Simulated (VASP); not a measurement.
The system is Na.

```
Na
1.0
    -1.69045    1.69045    1.59092
     1.69045   -1.69045    1.59092
     1.69045    1.69045   -1.59092
Na
1
Direct
  0.00000 0.00000 0.00000
```

| Item | Value |
| --- | --- |
| Program | VASP 6.6.1 |
| Task | relaxation of cell and atoms |
| Functional | PBEsol |
| Potentials or basis | VASP PAW PBE potentials, release 64 (Na_pv) |
| Cutoff | 500 eV |
| k mesh | 8 × 8 × 8 |
| Occupations | gaussian, width 0.1 eV |
| Spin | no spin polarisation |

At the start: pressure 19.9 GPa; volume 18.18 Å³/atom.

**Question.** Where does the relaxation end?

**Answer.** Over 5 steps the energy falls by 625.4 meV/atom and the volume is 36.60 Å³/atom (+101.3 %); space group I4/mmm (No. 139, to 0.1 Å) before and after.

Step by step:
| step | energy change (eV) | largest force (eV/Å) | pressure (GPa) | volume (Å³) |
| --- | --- | --- | --- | --- |
| 1 | 0.0000 | 0.0000 | 19.87 | 18.18 |
| 2 | -0.4733 | 0.0000 | 5.84 | 24.79 |
| 3 | -0.5913 | 0.0000 | 1.97 | 30.00 |
| 4 | -0.6040 | 0.0000 | -1.11 | 42.50 |
| 5 | -0.6254 | 0.0000 | -0.03 | 36.60 |

Final structure:
```
CELL_PARAMETERS angstrom
-2.13663 2.13663 2.00457
2.13663 -2.13663 2.00457
2.13663 2.13663 -2.00457
ATOMIC_POSITIONS crystal
Na 0.00000 0.00000 0.00000
```

Caveat: the volume moved by over 15 % at a fixed basis, so the end points are rough; the PAW data sets were made with another functional, which shifts forces and pressure a little.

Run time: the PBEsol cell relaxation behind this needed 25 s on one MPI rank of AMD EPYC 7R13 (Zen 3). Command: `mpirun -np 1 vasp_std > vasp.out`. The host was shared with other jobs, which can slow a run.
